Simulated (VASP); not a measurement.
# GdMn (Cmmm) in VASP: single point with PBE+U

Aim: the single point of GdMn with PBE+U.

Everything below comes from runs of VASP 6.6.1. Logs are shortened: lines on timing, memory, paths and dates and some standing lists are left out, and cuts for length are marked.

### Step 1. The cell of the first run

The structure is orthorhombic, space group Cmmm (No. 65). Conventional cell: a = 5.013 Å, b = 5.063 Å, c = 3.562 Å, α = 90.00°, β = 90.00°, γ = 90.00°. Within 4.0 Å of Gd (site symmetry mmm) lie 8 Mn at 3.07 to 3.10 Å and 6 Gd at 3.56 Å. Mn (site symmetry mmm) has 8 Gd at 3.07 to 3.10 Å and 6 Mn at 3.56 Å within 4.0 Å.

### Step 2. Single point, PBE+U, collinear spin, ferrimagnetic start

File INCAR:

```
SYSTEM = GdMn
PREC     = Accurate       ! precision mode
ENCUT    = 520            ! plane-wave cutoff, eV
EDIFF    = 1E-6           ! SCF threshold, eV
ISMEAR   = 0              ! smearing method
SIGMA    = 0.05           ! smearing width, eV
LREAL    = .FALSE.        ! projectors in reciprocal space
LASPH    = .TRUE.         ! aspherical terms in the spheres
NELM     = 150            ! most SCF steps
ALGO     = Fast           ! electronic algorithm
ISIF     = 2              ! what is computed and relaxed
LWAVE    = .FALSE.        ! write WAVECAR
LCHARG   = .FALSE.        ! write CHGCAR
ISPIN    = 2              ! spin polarisation
MAGMOM   = 8.09 -3.91     ! initial moments
LORBIT   = 11             ! projections on sites
LMAXMIX  = 6              ! l up to which the mixer works
LDAU     = .TRUE.         ! DFT+U
LDAUTYPE = 2            
LDAUL    = 3 -1           ! shell
LDAUU    = 6 0            ! U, eV
LDAUJ    = 0 0          
LDAUPRINT= 1            
GGA      = PE             ! functional
NBANDS   = 26             ! bands
```

File KPOINTS:

```
regular mesh
0
G
  8 8 8
  0 0 0
```

File POSCAR:

```
GdMn
1.0
    3.5623726939      0.0000000000      0.0178118635
    0.0000000000      3.5623726939      0.0000000000
    0.0178118635      0.0000000000      3.5623726939
Gd Mn
1 1
Direct
    0.0000000000      0.0000000000      0.0000000000
    0.5000000000      0.5000000000      0.5000000000
```

Potentials or basis: VASP PAW PBE potentials, release 64 (Gd, Mn_pv).

Launch:

```console
> cat potpaw_PBE.64/Gd/POTCAR potpaw_PBE.64/Mn_pv/POTCAR > POTCAR
> mpirun -np 1 vasp_std > vasp.out
```

OUTCAR:

```text
SYSTEM = GdMn
   PREC = Accurate
   ENCUT = 520
   EDIFF = 1E-6
   ISMEAR = 0
   LREAL = .FALSE.
   LASPH = .TRUE.
   NELM = 150
   ISIF = 2
   ISPIN = 2
   LORBIT = 11
   GGA = PE

 ion  position               nearest neighbor table
   1  0.000  0.000  0.000-   2 3.07   2 3.07   2 3.07   2 3.07   2 3.10   2 3.10   2 3.10   2 3.10

   2  0.500  0.500  0.500-   1 3.07   1 3.07   1 3.07   1 3.07   1 3.10   1 3.10   1 3.10   1 3.10

  LATTYP: Found a base centered orthorhombic cell.
 ALAT       =     5.0127659990
 B/A-ratio  =     1.0100502513
 C/A-ratio  =     0.7106600816

  Lattice vectors:

 A1 = (  -3.5623726939,   0.0000000000,  -0.0178118635)
 A2 = (   0.0178118635,   0.0000000000,   3.5623726939)
 A3 = (   0.0000000000,   3.5623726939,   0.0000000000)

Analysis of symmetry for initial positions (statically):
=====================================================================
 Subroutine PRICEL returns:
 Original cell was already a primitive cell.

 Routine SETGRP: Setting up the symmetry group for a
 base centered orthorhombic supercell.

 Subroutine GETGRP returns: Found  8 space group operations
 (whereof  8 operations were pure point group operations)
 out of a pool of  8 trial point group operations.

The static configuration has the point symmetry D_2h.

Analysis of symmetry for dynamics (positions and initial velocities):
=====================================================================
 Subroutine PRICEL returns:
 Original cell was already a primitive cell.

 Routine SETGRP: Setting up the symmetry group for a
 base centered orthorhombic supercell.

 Subroutine GETGRP returns: Found  8 space group operations
 (whereof  8 operations were pure point group operations)
 out of a pool of  8 trial point group operations.

The dynamic configuration has the point symmetry D_2h.

[... 190 lines left out ...]
  o =  0.9889  v =  0.0000  0.0000  0.0000  0.7071  0.4295  0.0044 -0.5617  0.0000  0.0000  0.0000  0.0000  0.0000  0.0000  0.0000      0.0000  0.0000  0.0000  0.0000  0.0000  0.0000  0.0000  0.0000  0.0000  0.0000  0.0000  0.0000  0.0000  0.0000
  o =  0.9889  v = -0.7902 -0.0296 -0.6121  0.0000  0.0000  0.0000  0.0000  0.0000  0.0000  0.0000  0.0000  0.0000  0.0000  0.0000      0.0000  0.0000  0.0000  0.0000  0.0000  0.0000  0.0000  0.0000  0.0000  0.0000  0.0000  0.0000  0.0000  0.0000
  o =  0.9889  v =  0.0000  0.0000  0.0000  0.7071 -0.4363 -0.0042  0.5564  0.0000  0.0000  0.0000  0.0000  0.0000  0.0000  0.0000      0.0000  0.0000  0.0000  0.0000  0.0000  0.0000  0.0000  0.0000  0.0000  0.0000  0.0000  0.0000  0.0000  0.0000
  o =  0.9904  v = -0.6124 -0.0000  0.7906  0.0000  0.0000  0.0000  0.0000  0.0000  0.0000  0.0000  0.0000  0.0000  0.0000  0.0000      0.0000  0.0000  0.0000  0.0000  0.0000  0.0000  0.0000  0.0000  0.0000  0.0000  0.0000  0.0000  0.0000  0.0000
  o =  0.9904  v =  0.0000  0.0000  0.0000 -0.0044 -0.5617  0.7071 -0.4295  0.0000  0.0000  0.0000  0.0000  0.0000  0.0000  0.0000      0.0000  0.0000  0.0000  0.0000  0.0000  0.0000  0.0000  0.0000  0.0000  0.0000  0.0000  0.0000  0.0000  0.0000
  o =  0.9905  v =  0.0000  0.0000  0.0000  0.0042  0.5564  0.7071  0.4363  0.0000  0.0000  0.0000  0.0000  0.0000  0.0000  0.0000      0.0000  0.0000  0.0000  0.0000  0.0000  0.0000  0.0000  0.0000  0.0000  0.0000  0.0000  0.0000  0.0000  0.0000

 number of electron      31.0000011 magnetization       4.1645625

 Free energy of the ion-electron system (eV)
  ---------------------------------------------------
  ext. energy  EPLUGINS =         0.00000000
  ---------------------------------------------------
  free energy    TOTEN  =       -19.98331305 eV

  energy without entropy =      -19.98009388  energy(sigma->0) =      -19.98170347

 E-fermi :   4.7181     XC(G=0): -10.9375

 val. band max:        4.7177393861   @ k =  -0.2500   0.3750   0.1250
 cond. band min:       4.7194782687   @ k =   0.3750   0.2500   0.1250
 fundamental gap:      0.0017388825
 Fermi energy:         4.7180903352

 spin component 1

 k-point     1 :       0.0000    0.0000    0.0000
  band No.  band energies     occupation
      1     -41.3715      1.00000
      2     -41.3672      1.00000
      3     -41.3626      1.00000
      4     -40.3397      1.00000
      5     -17.5451      1.00000
      6     -17.5408      1.00000
[... 1385 lines left out ...]
     25       9.4670      0.00000
     26      12.2063      0.00000

 [... further k-points ...]

------------------------ aborting loop because EDIFF is reached ----------------------------------------

  FORCE on cell =-STRESS in cart. coord.  units (eV):
  Direction    XX          YY          ZZ          XY          YZ          ZX
  --------------------------------------------------------------------------------------
  -------------------------------------------------------------------------------------
  Total        0.1173030      0.1146454      0.1173030      0.0000000      0.0000000     -0.0861499
  in kB        4.1573101      4.0631250      4.1573101      0.0000000      0.0000000     -3.0532212
  external PRESSURE =       4.1259151 kB  Pullay stress =       0.0000000 kB

 VOLUME and BASIS-vectors are now :
 -----------------------------------------------------------------------------
  energy-cutoff  :      520.00
  volume of cell :       45.21
      direct lattice vectors                 reciprocal lattice vectors
     3.562372694  0.000000000  0.017811864     0.280718804  0.000000000 -0.001403594
     0.000000000  3.562372694  0.000000000     0.000000000  0.280711786  0.000000000
     0.017811864  0.000000000  3.562372694    -0.001403594  0.000000000  0.280718804

 POSITION                                       TOTAL-FORCE (eV/Angst)
 -----------------------------------------------------------------------------------
      0.00000      0.00000      0.00000        -0.000000      0.000000      0.000000
      1.79009      1.78119      1.79009         0.000000      0.000000      0.000000
 -----------------------------------------------------------------------------------
    total drift:                                0.000000      0.000000      0.000000

  FREE ENERGIE OF THE ION-ELECTRON SYSTEM (eV)
  ---------------------------------------------------
  free  energy   TOTEN  =       -19.9833130514 eV

  energy  without entropy=      -19.9800938798  energy(sigma->0) =      -19.98170347

 total charge

# of ion       s       p       d       f       tot
--------------------------------------------------
    1        2.068   5.582   0.650   6.937  15.236
    2        0.373   6.149   4.978   0.000  11.499
--------------------------------------------------
tot          2.441  11.731   5.628   6.937  26.736

 magnetization (x)

# of ion       s       p       d       f       tot
--------------------------------------------------
    1        0.016  -0.083   0.285   6.905   7.124
    2       -0.061   0.014  -3.414   0.000  -3.461
--------------------------------------------------
tot         -0.045  -0.068  -3.129   6.905   3.663
```

Run time: 13 min. Hardware: 1 thread of Intel Xeon 8259CL, shared host; peak memory 0.35 GiB.

Results:

- Free energy: -19.9833 eV
- Pressure: 0.4 GPa
- Net moment: 4.16 μB per cell
- Site moments: Gd +7.12; Mn -3.46 μB
- Valence electrons inside the program's atomic spheres: Gd 15.24; Mn 11.50

Eigenvalues of the final occupation matrices:
```
    site  spin  trace                         eigenvalues
site 1 f     1   6.93  0.99 0.99 0.99 0.99 0.99 0.99 0.99
site 1 f     2   0.02  0.00 0.00 0.00 0.00 0.00 0.00 0.00
```

Caveat: spin-orbit coupling is left out, which moves the levels of the heavy elements. The state reached can hang on the start; a lower one may exist.
